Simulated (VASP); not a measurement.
FeO, 2 atoms in the cell. It takes space group I4/mmm (No. 139, tetragonal). Conventional cell: a = 3.267 Å, b = 3.267 Å, c = 4.249 Å, α = 90.00°, β = 90.00°, γ = 90.00°. Within 2.8 Å of Fe (site symmetry 4/mmm) lie 6 O at 2.12 to 2.31 Å. Within 2.8 Å of O (site symmetry 4/mmm) lie 6 Fe at 2.12 to 2.31 Å. 

```yaml
Program: VASP 6.6.1
Task: single point
Functional: LDA
Potentials_or_basis: VASP PAW LDA potentials, release 64 (Fe_sv, O)
Cutoff: 700 eV
k_mesh: 12 × 12 × 12
Occupations: fermi-dirac, width 0.05 eV
Spin: collinear spin, ferromagnetic start
Starting_moments: "[3.0, 0.0] μB"
Dipole_correction: no
Further_INCAR_settings: ALGO = Normal; EDIFF = 1e-06; NBANDS = 22
```

Potentials or basis: VASP PAW LDA potentials, release 64 (Fe_sv, O).

The run is started by

```sh
$ cat potpaw_LDA.64/Fe_sv/POTCAR potpaw_LDA.64/O/POTCAR > POTCAR
$ mpirun -np 1 vasp_std > vasp.out
```

Hardware: 1 thread of Intel(R) Xeon(R) Platinum 8259CL CPU @ 2.50GHz (Skylake/Cascade Lake), on a shared host.

Question: Estimate the wall time of this run.

Answer: Wall time 4.4 min on 1 thread of Intel(R) Xeon(R) Platinum 8259CL CPU @ 2.50GHz (Skylake/Cascade Lake) (shared host), peak memory 0.28 GiB. Counts: scf iterations 14, k points 163.
